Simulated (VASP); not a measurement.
# Cr (Im-3m) in VASP: a series of runs

Cr is run at these levels: PBEsol; tasks: single point.

Everything below comes from runs of VASP 6.6.1. Logs are shortened: lines on timing, memory, paths and dates and some standing lists are left out, and cuts for length are marked.

## Step 1: The cell of the first run

The structure is cubic, space group Im-3m (No. 229). Conventional cell: a = 2.757 Å, b = 2.757 Å, c = 2.757 Å, α = 90.00°, β = 90.00°, γ = 90.00°. Cr (site symmetry m-3m) has 14 Cr at 2.39 to 2.76 Å within 3.2 Å.

## Step 2: Single point, PBEsol (volume scaled by 0.94)

INCAR

```
  PREC = Accurate
  ENCUT = 520
  EDIFF = 1E-6
  ISMEAR = 0
  SIGMA = 0.1
  LREAL = False
  LASPH = True
  NELM = 80
  ALGO = Normal
  ISIF = 2
  LWAVE = False
  LCHARG = False
  GGA = PS
  NBANDS = 12
```

KPOINTS

```
regular mesh
0
Gamma
  20 20 20
```

POSCAR

```
Cr
1.0
   -1.3783609560      1.3783609560      1.3783609560
    1.3783609560     -1.3783609560      1.3783609560
    1.3783609560      1.3783609560     -1.3783609560
Cr
1
Direct
    0.0000000000      0.0000000000      0.0000000000
```

Potentials or basis: VASP PAW PBE potentials, release 64 (Cr_pv).

The run is started by

```sh
cat potpaw_PBE.64/Cr_pv/POTCAR > POTCAR
mpirun -np 1 vasp_std > vasp.out
```

OUTCAR:

```text
PREC = Accurate
   ENCUT = 520
   EDIFF = 1E-6
   ISMEAR = 0
   LREAL = False
   LASPH = True
   NELM = 80
   ISIF = 2
   GGA = PS

 ion  position               nearest neighbor table
   1  0.000  0.000  0.000-

  LATTYP: Found a body centered cubic cell.
 ALAT       =     2.7567219120

  Lattice vectors:

 A1 = (  -1.3783609560,   1.3783609560,   1.3783609560)
 A2 = (   1.3783609560,  -1.3783609560,   1.3783609560)
 A3 = (   1.3783609560,   1.3783609560,  -1.3783609560)

Analysis of symmetry for initial positions (statically):
=====================================================================
 Subroutine PRICEL returns:
 Original cell was already a primitive cell.

 Routine SETGRP: Setting up the symmetry group for a
 body centered cubic supercell.

 Subroutine GETGRP returns: Found 48 space group operations
 (whereof 48 operations were pure point group operations)
 out of a pool of 48 trial point group operations.

The static configuration has the point symmetry O_h .

Analysis of symmetry for dynamics (positions and initial velocities):
=====================================================================
 Subroutine PRICEL returns:
 Original cell was already a primitive cell.

 Routine SETGRP: Setting up the symmetry group for a
 body centered cubic supercell.

 Subroutine GETGRP returns: Found 48 space group operations
 (whereof 48 operations were pure point group operations)
 out of a pool of 48 trial point group operations.

The dynamic configuration has the point symmetry O_h .

 Subroutine INISYM returns: Found 48 space group operations
 (whereof 48 operations are pure point group operations),
 and found     1 'primitive' translations

----------------------------------------------------------------------------------------

                                     Primitive cell

  volume of cell :      10.4749

  direct lattice vectors                    reciprocal lattice vectors
    -1.378360956  1.378360956  1.378360956     0.000000000  0.362749683  0.362749683
     1.378360956 -1.378360956  1.378360956     0.362749683  0.000000000  0.362749683
     1.378360956  1.378360956 -1.378360956     0.362749683  0.362749683  0.000000000

  length of vectors
     2.387391207  2.387391207  2.387391207     0.513005522  0.513005522  0.513005522

  position of ions in fractional coordinates (direct lattice)
     0.000000000  0.000000000  0.000000000

  ion indices of the primitive-cell ions
   primitive index   ion index
                 1           1

----------------------------------------------------------------------------------------

 KPOINTS: regular mesh

Automatic generation of k-mesh.
 Grid dimensions read from file:
 generate k-points for:   20   20   20

 Generating k-lattice:

  Cartesian coordinates                     Fractional coordinates (reciprocal lattice)
     0.000000000  0.018137484  0.018137484     0.050000000  0.000000000  0.000000000
     0.018137484  0.000000000  0.018137484     0.000000000  0.050000000  0.000000000
     0.018137484  0.018137484  0.000000000     0.000000000  0.000000000  0.050000000

  Length of vectors
     0.025650276  0.025650276  0.025650276

  Shift w.r.t. Gamma in fractional coordinates (k-lattice)
     0.000000000  0.000000000  0.000000000

 Subroutine IBZKPT returns following result:
 ===========================================

 Found    256 irreducible k-points:

 Following reciprocal coordinates:
            Coordinates               Weight
  0.000000  0.000000  0.000000      1.000000
  0.050000  0.000000  0.000000     12.000000
  0.100000  0.000000  0.000000     12.000000
  0.150000  0.000000  0.000000     12.000000
  0.200000  0.000000  0.000000     12.000000
  0.250000  0.000000  0.000000     12.000000
[... 16 lines left out ...]
  0.200000  0.100000  0.000000     48.000000
  0.250000  0.100000 -0.000000     48.000000
 [... further k-points ...]
   k-points           NKPTS =    256   k-points in BZ     NKDIM =    256   number of bands    NBANDS=     12
   number of dos      NEDOS =    301   number of ions     NIONS =      1
   total plane-waves  NPLWV =   5832
   dimension x,y,z NGX =    18 NGY =   18 NGZ =   18
   dimension x,y,z NGXF=    36 NGYF=   36 NGZF=   36
   ions per type =               1
   NGX,Y,Z   is equivalent  to a cutoff of  12.53, 12.53, 12.53 a.u.
   NGXF,Y,Z  is equivalent  to a cutoff of  25.07, 25.07, 25.07 a.u.
 SYSTEM =  unknown system
   PREC   = accura    normal or accurate (medium, high low for compatibility)
   ISTART =      0    job   : 0-new  1-cont  2-samecut
   ICHARG =      2    charge: 1-file 2-atom 10-const
   ISPIN  =      1    spin polarized calculation?
   LNONCOLLINEAR =      F non collinear calculations
   LSORBIT =      F    spin-orbit coupling
   LASPH  =      T    aspherical Exc in radial PAW
   ENCUT  =  520.0 eV  38.22 Ry    6.18 a.u.   4.44  4.44  4.44*2*pi/ulx,y,z
   NELM   =     80;   NELMIN=  2; NELMDL= -5     # of ELM steps
   EDIFF  = 0.1E-05   stopping-criterion for ELM
   LREAL  =      F    real-space projection
   EDIFFG = 0.1E-04   stopping-criterion for IOM
   NSW    =      0    number of steps for IOM
   IBRION =     -1    ionic relax: 0-MD 1-quasi-New 2-CG
   NFREE  =      0    steps in history (QN), initial steepest desc. (CG)
   ISIF   =      2    stress and relaxation
   ISYM   =      2    0-nonsym 1-usesym 2-fastsym
   POTIM  = 0.5000    time-step for ionic-motion
   TEBEG  =    0.0;   TEEND  =   0.0 temperature during run
   PSTRESS=    0.0 pullay stress
   NELECT =      12.0000    total number of electrons
   NUPDOWN=      -1.0000    fix difference up-down
   EMIN   =  10.00;   EMAX   =-10.00  energy-range for DOS
   EFERMI =   0.00;   METHOD = LEGACY
   ISMEAR =     0;   SIGMA  =   0.10  broadening in eV -4-tet -1-fermi 0-gaus
   EFERMI_NEDOS =   21; number of points for ismear=-14 and -15
   IALGO  =     38    algorithm
   IMIX   =      4    mixing-type and parameters
     AMIX     =   0.40;   BMIX     =  1.00
     AMIX_MAG =   1.60;   BMIX_MAG =  1.00
  volume/ion in A,a.u.               =      10.47        70.69
  Fermi-wavevector in a.u.,A,eV,Ry     =   1.712980  3.237063 39.923581  2.934300
  Thomas-Fermi vector in A             =   2.790809
   LORBIT       =      0    0 simple, 1 ext, 2 COOP (PROOUT), +10 PAW based schemes
   GGA     = PS    functional components
   LHFCALC =     F    Hartree Fock is set to
   AEXX    =    0.0000 exact exchange contribution
   IVDW    =     0    specifies the selected vdW correction
   LEPSILON=     F    determine dielectric tensor
   LRPA    =     F    only Hartree local field effects (RPA)
 non-spin polarized calculation
 Gauss-broadening in eV      SIGMA  =   0.10
  energy-cutoff  :      520.00
  volume of cell :       10.47
 maximum number of plane-waves:       321
 NGX is ok and might be reduce to    18
   NGX =  9   NGY =  9   NGZ =  9

 number of electron      12.0000001 magnetization

 Free energy of the ion-electron system (eV)
  ---------------------------------------------------
  ext. energy  EPLUGINS =         0.00000000
  ---------------------------------------------------
  free energy    TOTEN  =       -10.20819525 eV

  energy without entropy =      -10.20503094  energy(sigma->0) =      -10.20661310

 E-fermi :  12.2997     XC(G=0): -14.4182

 val. band max:       12.2927008741   @ k =   0.1000   0.0500   0.0500
 cond. band min:      12.3235099500   @ k =   0.1500   0.0500   0.0000
 fundamental gap:      0.0308090759
 Fermi energy:        12.2996591887

 k-point     1 :       0.0000    0.0000    0.0000
  band No.  band energies     occupation
      1     -30.1552      2.00000
      2     -30.1552      2.00000
      3     -30.1552      2.00000
      4       4.0608      2.00000
      5      11.2324      2.00000
      6      11.2324      2.00000
      7      11.2324      2.00000
      8      13.5363      0.00000
      9      13.5363      0.00000
     10      19.4309      0.00000
     11      35.3206      0.00000
     12      35.3206      0.00000

 k-point     2 :       0.0500    0.0000    0.0000
  band No.  band energies     occupation
      1     -30.1878      2.00000
      2     -30.1649      2.00000
      3     -30.1555      2.00000
      4       4.1818      2.00000
      5      11.1824      2.00000
      6      11.2245      2.00000
      7      11.3182      2.00000
      8      13.4781      0.00000
      9      13.5397      0.00000
     10      19.4309      0.00000
     11      35.1153      0.00000
     12      35.3080      0.00000

 k-point     3 :       0.1000    0.0000    0.0000
  band No.  band energies     occupation
      1     -30.2820      2.00000
      2     -30.1931      2.00000
      3     -30.1563      2.00000
      4       4.5348      2.00000
      5      11.0395      2.00000
      6      11.1890      2.00000
      7      11.5711      2.00000
      8      13.3359      0.00000
      9      13.5510      0.00000
     10      19.4308      0.00000
     11      34.4991      0.00000
     12      35.1993      0.00000
[... 286 lines left out ...]
 k-point    23 :       0.2000    0.1000    0.0000
  band No.  band energies     occupation
      1     -30.8382      2.00000
      2     -30.3564      2.00000
      3     -30.2009      2.00000
      4       6.7903      2.00000
      5      10.2827      2.00000
      6      10.5975      2.00000
      7      13.0032      0.00000
      8      13.5231      0.00000
      9      13.8382      0.00000
     10      19.4308      0.00000
     11      30.4289      0.00000
     12      32.3937      0.00000

 k-point    24 :       0.2500    0.1000   -0.0000
  band No.  band energies     occupation
      1     -31.0069      2.00000
      2     -30.4256      2.00000
      3     -30.2046      2.00000
      4       7.3583      2.00000
      5      10.0207      2.00000
      6      10.6913      2.00000
      7      13.1201      0.00000
      8      13.8804      0.00000
      9      14.3138      0.00000
     10      19.4306      0.00000
     11      28.6341      0.00000
     12      31.5022      0.00000

 [... further k-points ...]

------------------------ aborting loop because EDIFF is reached ----------------------------------------

  FORCE on cell =-STRESS in cart. coord.  units (eV):
  Direction    XX          YY          ZZ          XY          YZ          ZX
  --------------------------------------------------------------------------------------
  -------------------------------------------------------------------------------------
  Total        1.2648469      1.2648469      1.2648469      0.0000000      0.0000000      0.0000000
  in kB      193.4637742    193.4637742    193.4637742      0.0000000      0.0000000      0.0000000
  external PRESSURE =     193.4637742 kB  Pullay stress =       0.0000000 kB

 VOLUME and BASIS-vectors are now :
 -----------------------------------------------------------------------------
  energy-cutoff  :      520.00
  volume of cell :       10.47
      direct lattice vectors                 reciprocal lattice vectors
    -1.378360956  1.378360956  1.378360956     0.000000000  0.362749683  0.362749683
     1.378360956 -1.378360956  1.378360956     0.362749683  0.000000000  0.362749683
     1.378360956  1.378360956 -1.378360956     0.362749683  0.362749683  0.000000000

 POSITION                                       TOTAL-FORCE (eV/Angst)
 -----------------------------------------------------------------------------------
      0.00000      0.00000      0.00000        -0.000000     -0.000000      0.000000
 -----------------------------------------------------------------------------------
    total drift:                                0.000000     -0.000000     -0.000000

  FREE ENERGIE OF THE ION-ELECTRON SYSTEM (eV)
  ---------------------------------------------------
  free  energy   TOTEN  =       -10.2081952545 eV

  energy  without entropy=      -10.2050309367  energy(sigma->0) =      -10.20661310
```

Wall time 14 s (1 thread of Intel Xeon 6975P-C, shared host); peak memory 0.15 GiB.

What came out:

```yaml
Free_energy: -10.2082 eV
Pressure: 19.3 GPa
Band_gap_on_the_k_mesh: zero (band 6 reaches 15.11 eV, above the bottom of band 7 at 11.23 eV)
```

Caveat: the cell differs from its parent crystal (volume scaled by 0.94); the PAW data sets were made with another functional, which shifts forces and pressure a little; the run has no spin polarisation. Spin polarisation is off, so any magnetic state and its effect on volume and gap are missing.

## Step 3: Single point, PBEsol (volume scaled by 0.97)

INCAR

```
PREC = Accurate
ENCUT = 520
EDIFF = 1E-7
ISMEAR = 0
SIGMA = 0.1
LREAL = F
LASPH = T
NELM = 80
ALGO = Normal
ISIF = 2
LWAVE = F
LCHARG = F
GGA = PS
NBANDS = 12
```

KPOINTS

```
Automatic mesh
0
Gamma
  20 20 20
```

POSCAR

```
Cr
1.0
   -1.3928710850      1.3928710850      1.3928710850
    1.3928710850     -1.3928710850      1.3928710850
    1.3928710850      1.3928710850     -1.3928710850
Cr
1
Direct
    0.0000000000      0.0000000000      0.0000000000
```

Potentials or basis: VASP PAW PBE potentials, release 64 (Cr_pv).

The run is started by

```sh
cat potpaw_PBE.64/Cr_pv/POTCAR > POTCAR
mpirun -np 1 vasp_std > vasp.out
```

It took 17 s on 1 thread of Intel Xeon 6975P-C, shared host; peak memory 0.15 GiB.

Results (log left out):

- Free energy: -10.2373 eV
- Pressure: 8.6 GPa
- Band gap on the k mesh: zero (band 6 reaches 14.51 eV, above the bottom of band 7 at 10.80 eV)

Levels at points of the mesh, in eV from the Fermi level:
| k point | band 2 | band 3 | band 4 | band 5 | band 6 | band 7 | band 8 | band 9 | band 10 | band 11 |
| --- | --- | --- | --- | --- | --- | --- | --- | --- | --- | --- |
| (0.00, 0.00, 0.00) | -42.50 | -42.50 | -8.13 | -1.02 | -1.02 | -1.02 | 1.19 | 1.19 | 7.11 | 22.78 |
| (0.50, 0.00, 0.00) | -42.86 | -42.51 | -4.82 | -2.72 | 1.22 | 1.27 | 1.58 | 3.13 | 7.11 | 10.73 |
| (0.50, 0.50, 0.50) | -43.28 | -43.28 | -4.80 | -4.80 | 2.69 | 2.69 | 2.69 | 7.11 | 11.17 | 11.17 |

Caveat: the cell differs from its parent crystal (volume scaled by 0.97); the PAW data sets were made with another functional, which shifts forces and pressure a little; the run has no spin polarisation.

## Step 4: Single point, PBEsol

This run uses another cell than the first one, of 11.14 Å³/atom, 1.064 times its volume.

INCAR

```
SYSTEM = Cr
ALGO     = Fast           ! electronic algorithm
EDIFF    = 1E-6           ! SCF threshold, eV
ENCUT    = 520            ! plane-wave cutoff, eV
GGA      = PS             ! functional
ISIF     = 2              ! what is computed and relaxed
ISMEAR   = 0              ! smearing method
LASPH    = .True.         ! aspherical terms in the spheres
LCHARG   = .False.        ! write CHGCAR
LREAL    = .False.        ! projectors in reciprocal space
LWAVE    = .False.        ! write WAVECAR
NBANDS   = 12             ! bands
NELM     = 80             ! most SCF steps
PREC     = Accurate       ! precision mode
SIGMA    = 0.1            ! smearing width, eV
```

KPOINTS

```
k-points
0
Gamma
  20 20 20
  0 0 0
```

POSCAR

```
Cr
1.0
   -1.4070850370      1.4070850370      1.4070850370
    1.4070850370     -1.4070850370      1.4070850370
    1.4070850370      1.4070850370     -1.4070850370
Cr
1
Direct
    0.0000000000      0.0000000000      0.0000000000
```

The run is started by

```sh
cat potpaw_PBE.64/Cr_pv/POTCAR > POTCAR
mpirun -np 1 vasp_std > vasp.out
```

It took 19 s on 1 thread of Intel Xeon 6975P-C, shared host; peak memory 0.14 GiB.

Results (log left out):

- Free energy: -10.2455 eV
- Pressure: -0.5 GPa
- Band gap on the k mesh: zero (band 6 reaches 13.94 eV, above the bottom of band 7 at 10.39 eV)

Levels at points of the mesh, in eV from the Fermi level:
```csv
k point,band 4,band 5,band 6,band 7,band 8,band 9
"(0.00, 0.00, 0.00)",-8.03,-0.97,-0.97,-0.97,1.15,1.15
"(0.50, 0.00, 0.00)",-4.65,-2.61,1.17,1.18,1.51,2.99
"(0.50, 0.50, 0.50)",-4.59,-4.59,2.58,2.58,2.58,7.09
```

Caveat: the PAW data sets were made with another functional, which shifts forces and pressure a little; the run has no spin polarisation.

## Step 5: Single point, PBEsol (volume scaled by 1.03)

INCAR

```
ALGO = Normal
EDIFF = 1E-7
ENCUT = 520
GGA = PS
ISIF = 2
ISMEAR = 0
LASPH = T
LCHARG = F
LREAL = F
LWAVE = F
NBANDS = 12
NELM = 80
PREC = Accurate
SIGMA = 0.1
```

KPOINTS

```
k-points
0
Gamma
  20 20 20
```

POSCAR

```
Cr
1.0
   -1.4210174781      1.4210174781      1.4210174781
    1.4210174781     -1.4210174781      1.4210174781
    1.4210174781      1.4210174781     -1.4210174781
Cr
1
Direct
    0.0000000000      0.0000000000      0.0000000000
```

The run is started by

```sh
cat potpaw_PBE.64/Cr_pv/POTCAR > POTCAR
mpirun -np 1 vasp_std > vasp.out
```

Wall time 16 s (1 thread of Intel Xeon 6975P-C, shared host); peak memory 0.14 GiB.

It converged, with:

- Free energy: -10.2361 eV
- Pressure: -8.4 GPa
- Band gap on the k mesh: zero (band 6 reaches 13.40 eV, above the bottom of band 7 at 10.00 eV)

Levels at points of the mesh, in eV from the Fermi level:
```csv
k point,band 2,band 3,band 4,band 5,band 6,band 7,band 8,band 9,band 10,band 11
"(0.00, 0.00, 0.00)",-42.59,-42.59,-7.92,-0.93,-0.93,-0.93,1.11,1.11,7.07,22.32
"(0.50, 0.00, 0.00)",-42.89,-42.60,-4.50,-2.50,1.11,1.12,1.45,2.87,7.07,9.97
"(0.50, 0.50, 0.50)",-43.24,-43.24,-4.40,-4.40,2.47,2.47,2.47,7.07,10.61,10.61
```

Caveat: the cell differs from its parent crystal (volume scaled by 1.03); the PAW data sets were made with another functional, which shifts forces and pressure a little; the run has no spin polarisation.

[end of part 1 of 2]
